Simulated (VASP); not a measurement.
# PrW2I2 in VASP: further runs

Runs on PrW2I2. Level: PBE. Tasks: single point.

All numbers are computed with VASP 6.6.1; they aren't measurements. Logs are shortened: lines on timing, memory, paths and dates and some standing lists are left out, and cuts for length are marked.

## (1) The cell of the first run

The structure is hexagonal, space group P6/mmm (No. 191). The conventional cell has a = 5.367 Å, b = 5.367 Å, c = 5.378 Å, α = 90.00°, β = 90.00°, γ = 120.00°. Pr (site symmetry 6/mmm) has 6 I at 3.10 Å and 12 W at 4.10 Å within 4.2 Å. W (site symmetry -6m2) has 2 I at 2.69 Å and 3 W at 3.10 Å within 3.5 Å. I (site symmetry -6m2) has 2 W at 2.69 Å and 3 I at 3.10 Å and 3 Pr at 3.10 Å within 3.5 Å.

The cell was built from a structure type or drawn by symmetry, and may not be a known phase.

## (2) Single point, PBE

The input, INCAR:

```
PREC     = Accurate       # precision mode
ENCUT    = 500            # plane-wave cutoff, eV
EDIFF    = 1E-6           # SCF threshold, eV
ISMEAR   = 0              # smearing method
SIGMA    = 0.2            # smearing width, eV
LREAL    = False          # projectors in reciprocal space
LASPH    = True           # aspherical terms in the spheres
NELM     = 200            # most SCF steps
ALGO     = Normal         # electronic algorithm
ISIF     = 2              # what is computed and relaxed
LWAVE    = False          # write WAVECAR
LCHARG   = False          # write CHGCAR
GGA      = PE             # functional
NBANDS   = 34             # bands
GGA_COMPAT= False        
LMAXMIX  = 6              # l up to which the mixer works
```

The input, KPOINTS:

```
Automatic mesh
0
Gamma
  3 3 3
```

The input, POSCAR:

```
PrW2I2
1.0
    5.3668900348      0.0000000025      0.0000000000
   -2.6834450196      4.6478631082      0.0000000000
    0.0000000000      0.0000000000      5.3778971455
Pr W I
1 2 2
Direct
    0.0000000000      0.0000000000      0.5000000000
    0.3333333333      0.6666666667      0.0000000000
    0.6666666667      0.3333333333      0.0000000000
    0.3333333333      0.6666666667      0.5000000000
    0.6666666667      0.3333333333      0.5000000000
```

Potentials or basis: VASP PAW PBE potentials, release 64 (Pr_3, W_sv, I), 4f in core.

Command:

```sh
$ cat potpaw_PBE.64/Pr_3/POTCAR potpaw_PBE.64/W_sv/POTCAR potpaw_PBE.64/I/POTCAR > POTCAR
$ mpirun -np 1 vasp_std > vasp.out
```

OUTCAR:

```text
PREC = Accurate
   ENCUT = 500
   EDIFF = 1E-6
   ISMEAR = 0
   LREAL = False
   LASPH = True
   NELM = 200
   ISIF = 2
   GGA = PE

 ion  position               nearest neighbor table
   1  0.000  0.000  0.500-   4 3.10   5 3.10   5 3.10   4 3.10   5 3.10   4 3.10
   2  0.333  0.667  0.000-   4 2.69   4 2.69   3 3.10   3 3.10   3 3.10
   3  0.667  0.333  0.000-   5 2.69   5 2.69   2 3.10   2 3.10   2 3.10
   4  0.333  0.667  0.500-   2 2.69   2 2.69   5 3.10   5 3.10   1 3.10   1 3.10   1 3.10   5 3.10

   5  0.667  0.333  0.500-   3 2.69   3 2.69   4 3.10   4 3.10   1 3.10   1 3.10   1 3.10   4 3.10

  LATTYP: Found a hexagonal cell.
 ALAT       =     5.3668900348
 C/A-ratio  =     1.0020509291

  Lattice vectors:

 A1 = (   5.3668900348,   0.0000000025,   0.0000000000)
 A2 = (  -2.6834450196,   4.6478631082,   0.0000000000)
 A3 = (   0.0000000000,   0.0000000000,   5.3778971455)

Analysis of symmetry for initial positions (statically):
=====================================================================
 Subroutine PRICEL returns:
 Original cell was already a primitive cell.

 Routine SETGRP: Setting up the symmetry group for a
 hexagonal supercell.

 Subroutine GETGRP returns: Found 24 space group operations
 (whereof 24 operations were pure point group operations)
 out of a pool of 24 trial point group operations.

The static configuration has the point symmetry D_6h.

Analysis of symmetry for dynamics (positions and initial velocities):
=====================================================================
 Subroutine PRICEL returns:
 Original cell was already a primitive cell.

 Routine SETGRP: Setting up the symmetry group for a
 hexagonal supercell.

 Subroutine GETGRP returns: Found 24 space group operations
 (whereof 24 operations were pure point group operations)
 out of a pool of 24 trial point group operations.

The dynamic configuration has the point symmetry D_6h.

 Subroutine INISYM returns: Found 24 space group operations
 (whereof 24 operations are pure point group operations),
 and found     1 'primitive' translations

----------------------------------------------------------------------------------------

                                     Primitive cell

  volume of cell :     134.1493

  direct lattice vectors                    reciprocal lattice vectors
     5.366890035  0.000000003  0.000000000     0.186327648  0.107576318  0.000000000
    -2.683445020  4.647863108  0.000000000    -0.000000000  0.215152636  0.000000000
     0.000000000  0.000000000  5.377897146     0.000000000  0.000000000  0.185946286

  length of vectors
     5.366890035  5.366890035  5.377897146     0.215152636  0.215152636  0.185946286

  position of ions in fractional coordinates (direct lattice)
     0.000000000  0.000000000  0.500000000
     0.333333333  0.666666667  0.000000000
     0.666666667  0.333333333  0.000000000
     0.333333333  0.666666667  0.500000000
     0.666666667  0.333333333  0.500000000

  ion indices of the primitive-cell ions
   primitive index   ion index
                 1           1
                 2           2
                 3           3
                 4           4
                 5           5

----------------------------------------------------------------------------------------

 KPOINTS: Automatic mesh

Automatic generation of k-mesh.
 Grid dimensions read from file:
 generate k-points for:    3    3    3

 Generating k-lattice:

  Cartesian coordinates                     Fractional coordinates (reciprocal lattice)
     0.062109216  0.035858773  0.000000000     0.333333333 -0.000000000  0.000000000
    -0.000000000  0.071717545  0.000000000    -0.000000000  0.333333333  0.000000000
     0.000000000  0.000000000  0.061982095     0.000000000  0.000000000  0.333333333

  Length of vectors
     0.071717545  0.071717545  0.061982095

  Shift w.r.t. Gamma in fractional coordinates (k-lattice)
     0.000000000  0.000000000  0.000000000

 Subroutine IBZKPT returns following result:
 ===========================================

 Found      6 irreducible k-points:

 Following reciprocal coordinates:
            Coordinates               Weight
  0.000000  0.000000  0.000000      1.000000
  0.333333 -0.000000  0.000000      6.000000
  0.333333  0.333333  0.000000      2.000000
  0.000000  0.000000  0.333333      2.000000
  0.333333 -0.000000  0.333333     12.000000
  0.333333  0.333333  0.333333      4.000000
   k-points           NKPTS =      6   k-points in BZ     NKDIM =      6   number of bands    NBANDS=     34
   number of dos      NEDOS =    301   number of ions     NIONS =      5
   total plane-waves  NPLWV =  64000
   dimension x,y,z NGX =    40 NGY =   40 NGZ =   40
   dimension x,y,z NGXF=    80 NGYF=   80 NGZF=   80
   ions per type =               1   2   2
   NGX,Y,Z   is equivalent  to a cutoff of  12.39, 12.39, 12.37 a.u.
   NGXF,Y,Z  is equivalent  to a cutoff of  24.78, 24.78, 24.73 a.u.
 SYSTEM =  unknown system
   PREC   = accura    normal or accurate (medium, high low for compatibility)
   ISTART =      0    job   : 0-new  1-cont  2-samecut
   ICHARG =      2    charge: 1-file 2-atom 10-const
   ISPIN  =      1    spin polarized calculation?
   LNONCOLLINEAR =      F non collinear calculations
   LSORBIT =      F    spin-orbit coupling
   LASPH  =      T    aspherical Exc in radial PAW
   ENCUT  =  500.0 eV  36.75 Ry    6.06 a.u.   9.79  9.79  9.81*2*pi/ulx,y,z
   NELM   =    200;   NELMIN=  2; NELMDL= -5     # of ELM steps
   EDIFF  = 0.1E-05   stopping-criterion for ELM
   LREAL  =      F    real-space projection
   EDIFFG = 0.1E-04   stopping-criterion for IOM
   NSW    =      0    number of steps for IOM
   IBRION =     -1    ionic relax: 0-MD 1-quasi-New 2-CG
   NFREE  =      0    steps in history (QN), initial steepest desc. (CG)
   ISIF   =      2    stress and relaxation
   ISYM   =      2    0-nonsym 1-usesym 2-fastsym
   POTIM  = 0.5000    time-step for ionic-motion
   TEBEG  =    0.0;   TEEND  =   0.0 temperature during run
   PSTRESS=    0.0 pullay stress
   NELECT =      53.0000    total number of electrons
   NUPDOWN=      -1.0000    fix difference up-down
   EMIN   =  10.00;   EMAX   =-10.00  energy-range for DOS
   EFERMI =   0.00;   METHOD = LEGACY
   ISMEAR =     0;   SIGMA  =   0.20  broadening in eV -4-tet -1-fermi 0-gaus
   EFERMI_NEDOS =   21; number of points for ismear=-14 and -15
   IALGO  =     38    algorithm
   IMIX   =      4    mixing-type and parameters
     AMIX     =   0.40;   BMIX     =  1.00
     AMIX_MAG =   1.60;   BMIX_MAG =  1.00
  volume/ion in A,a.u.               =      26.83       181.06
  Fermi-wavevector in a.u.,A,eV,Ry     =   1.201261  2.270054 19.633579  1.443027
  Thomas-Fermi vector in A             =   2.337074
   LORBIT       =      0    0 simple, 1 ext, 2 COOP (PROOUT), +10 PAW based schemes
   GGA     = PE    functional components
   LHFCALC =     F    Hartree Fock is set to
   AEXX    =    0.0000 exact exchange contribution
   IVDW    =     0    specifies the selected vdW correction
   LEPSILON=     F    determine dielectric tensor
   LRPA    =     F    only Hartree local field effects (RPA)
 non-spin polarized calculation
 Gauss-broadening in eV      SIGMA  =   0.20
  energy-cutoff  :      500.00
  volume of cell :      134.15
 maximum number of plane-waves:      3413
 NGX is ok and might be reduce to    40
   NGX = 19   NGY = 19   NGZ = 19

 number of electron      52.9999999 magnetization

 Free energy of the ion-electron system (eV)
  ---------------------------------------------------
  ext. energy  EPLUGINS =         0.00000000
  ---------------------------------------------------
  free energy    TOTEN  =       -27.49781166 eV

  energy without entropy =      -27.39965305  energy(sigma->0) =      -27.44873235

 E-fermi :   7.1435     XC(G=0): -10.4997

 val. band max:        7.0804502613   @ k =   0.3333  -0.0000   0.0000
 cond. band min:       7.2513666213   @ k =   0.0000   0.0000   0.0000
 fundamental gap:      0.1709163600
 Fermi energy:         7.1435459614

 k-point     1 :       0.0000    0.0000    0.0000
  band No.  band energies     occupation
      1     -66.9834      2.00000
      2     -66.9672      2.00000
      3     -31.4105      2.00000
      4     -31.3738      2.00000
      5     -31.0738      2.00000
      6     -31.0738      2.00000
[... 26 lines left out ...]
     33       9.6719      0.00000
     34       9.8718      0.00000

 k-point     2 :       0.3333   -0.0000    0.0000
  band No.  band energies     occupation
      1     -66.9800      2.00000
      2     -66.9707      2.00000
      3     -31.4028      2.00000
      4     -31.3816      2.00000
      5     -31.0826      2.00000
      6     -31.0446      2.00000
[... 26 lines left out ...]
     33       9.6647      0.00000
     34       9.8910      0.00000

 k-point     3 :       0.3333    0.3333    0.0000
  band No.  band energies     occupation
      1     -66.9753      2.00000
      2     -66.9753      2.00000
      3     -31.3922      2.00000
      4     -31.3922      2.00000
      5     -31.0913      2.00000
      6     -30.9907      2.00000
[... 26 lines left out ...]
     33       9.2728      0.00000
     34       9.2730      0.00000

 k-point     4 :       0.0000    0.0000    0.3333
  band No.  band energies     occupation
      1     -66.9835      2.00000
      2     -66.9673      2.00000
      3     -31.4100      2.00000
      4     -31.3727      2.00000
      5     -31.0737      2.00000
      6     -31.0737      2.00000
[... 26 lines left out ...]
     33      10.6935      0.00000
     34      10.7590      0.00000

 k-point     5 :       0.3333   -0.0000    0.3333
  band No.  band energies     occupation
      1     -66.9800      2.00000
      2     -66.9707      2.00000
      3     -31.4020      2.00000
      4     -31.3806      2.00000
      5     -31.0825      2.00000
      6     -31.0444      2.00000
[... 26 lines left out ...]
     33      10.0634      0.00000
     34      10.3009      0.00000

 k-point     6 :       0.3333    0.3333    0.3333
  band No.  band energies     occupation
      1     -66.9754      2.00000
      2     -66.9754      2.00000
      3     -31.3913      2.00000
      4     -31.3913      2.00000
      5     -31.0911      2.00000
      6     -30.9905      2.00000
[... 26 lines left out ...]
     33       9.4422      0.00000
     34       9.8522      0.00000

------------------------ aborting loop because EDIFF is reached ----------------------------------------

  FORCE on cell =-STRESS in cart. coord.  units (eV):
  Direction    XX          YY          ZZ          XY          YZ          ZX
  --------------------------------------------------------------------------------------
  -------------------------------------------------------------------------------------
  Total        0.0413908      0.0413908      0.1024690     -0.0000000      0.0000000     -0.0000000
  in kB        0.4943402      0.4943402      1.2238112     -0.0000000      0.0000000     -0.0000000
  external PRESSURE =       0.7374972 kB  Pullay stress =       0.0000000 kB

 VOLUME and BASIS-vectors are now :
 -----------------------------------------------------------------------------
  energy-cutoff  :      500.00
  volume of cell :      134.15
      direct lattice vectors                 reciprocal lattice vectors
     5.366890035  0.000000003  0.000000000     0.186327648  0.107576318  0.000000000
    -2.683445020  4.647863108  0.000000000    -0.000000000  0.215152636  0.000000000
     0.000000000  0.000000000  5.377897146     0.000000000  0.000000000  0.185946286

 POSITION                                       TOTAL-FORCE (eV/Angst)
 -----------------------------------------------------------------------------------
      0.00000      0.00000      2.68895        -0.000000     -0.000000     -0.000000
     -0.00000      3.09858      0.00000         0.000000     -0.000000      0.000000
      2.68345      1.54929      0.00000        -0.000000      0.000000     -0.000000
     -0.00000      3.09858      2.68895         0.000000     -0.000000      0.000000
      2.68345      1.54929      2.68895        -0.000000      0.000000     -0.000000
 -----------------------------------------------------------------------------------
    total drift:                                0.000000     -0.000000     -0.000000

  FREE ENERGIE OF THE ION-ELECTRON SYSTEM (eV)
  ---------------------------------------------------
  free  energy   TOTEN  =       -27.4978116561 eV

  energy  without entropy=      -27.3996530472  energy(sigma->0) =      -27.44873235
```

Run time: 18 s. Hardware: 1 thread of AMD EPYC 9R45 (Zen 5), shared host; peak memory 0.22 GiB.

What came out:

| Property | Result |
| --- | --- |
| Free energy | -27.4978 eV |
| Pressure | 0.1 GPa |
| Band gap on the k mesh | zero (an odd number of electrons rules out a gap without spin polarisation) |

Levels at points of the mesh, in eV from the Fermi level:
| k point | band 24 | band 25 | band 26 | band 27 | band 28 | band 29 | band 30 | band 31 |
| --- | --- | --- | --- | --- | --- | --- | --- | --- |
| (0.00, 0.00, 0.00) | -0.61 | -0.49 | -0.49 | -0.15 | -0.15 | 0.11 | 0.11 | 0.69 |

Caveat: the k points lie up to 0.45 Å⁻¹ apart, too coarse for converged energies and pressures of a metal; spin-orbit coupling is left out, which moves the levels of the heavy elements; the 4f electrons are frozen in the core, so they carry no moment and show no levels; an odd number of electrons without spin polarisation forces a metal; a magnetic or distorted state may lie lower; the run has no spin polarisation.

## (3) Single point, PBE

This run uses another cell than the first one, of 39.32 Å³/atom.

The input, INCAR:

```
SYSTEM = PrW2I2
  PREC = Accurate
  ENCUT = 500
  EDIFF = 1E-6
  ISMEAR = 0
  SIGMA = 0.2
  LREAL = .FALSE.
  LASPH = .TRUE.
  NELM = 200
  ALGO = Normal
  ISIF = 2
  LWAVE = .FALSE.
  LCHARG = .FALSE.
  GGA = PE
  NBANDS = 34
  GGA_COMPAT = .FALSE.
  LMAXMIX = 6
```

The input, KPOINTS:

```
regular mesh
0
G
  4 4 2
  0 0 0
```

The input, POSCAR:

```
PrW2I2
1.0
    5.3988752457      0.0000000000      0.0000000000
   -2.6994376229      4.6755631147      0.0000000000
    0.0000000000      0.0000000000      7.7878197122
Pr W I
1 2 2
Direct
    0.0000000000      0.0000000000      0.5000000000
    0.0000000000      0.0000000000      0.8511789716
    0.0000000000      0.0000000000      0.1488210284
    0.3333333333      0.6666666667      0.0000000000
    0.6666666667      0.3333333333      0.0000000000
```

Potentials or basis: VASP PAW PBE potentials, release 64 (Pr_3, W_sv, I), 4f in core.

Command:

```sh
$ cat potpaw_PBE.64/Pr_3/POTCAR potpaw_PBE.64/W_sv/POTCAR potpaw_PBE.64/I/POTCAR > POTCAR
$ mpirun -np 1 vasp_std > vasp.out
```

It took 37 s on 1 thread of AMD EPYC 9R45 (Zen 5), shared host; peak memory 0.28 GiB.

It converged, with:

| Property | Result |
| --- | --- |
| Free energy | -22.8693 eV |
| Pressure | 0.3 GPa |
| Largest force | 0.144 eV/Å |
| Band gap on the k mesh | zero (an odd number of electrons rules out a gap without spin polarisation) |

Forces on the atoms (eV/Å):
```
Pr   0.000  0.000  0.000
W    0.000  0.000 -0.144
W    0.000  0.000  0.144
I    0.000  0.000  0.000
I    0.000  0.000  0.000
```

Stress tensor (GPa, compression positive):
```
0.11 0.00 0.00
0.00 0.11 0.00
0.00 0.00 0.62
```

Levels at points of the mesh, in eV from the Fermi level:
```tsv
k point	band 24	band 25	band 26	band 27	band 28	band 29
(0.00, 0.00, 0.00)	-0.78	-0.41	-0.41	-0.23	-0.23	0.08
(0.50, 0.00, 0.00)	-0.84	-0.56	-0.48	-0.45	-0.12	0.22
(0.00, 0.00, 0.50)	-1.07	-0.89	-0.40	-0.40	-0.12	0.53
(0.50, 0.00, 0.50)	-1.13	-0.70	0.05	0.13	0.49	0.56
```

Caveat: the k points lie up to 0.40 Å⁻¹ apart, too coarse for converged energies and pressures of a metal; spin-orbit coupling is left out, which moves the levels of the heavy elements; the 4f electrons are frozen in the core, so they carry no moment and show no levels; an odd number of electrons without spin polarisation forces a metal; a magnetic or distorted state may lie lower; the run has no spin polarisation.

[end of part 1 of 2]
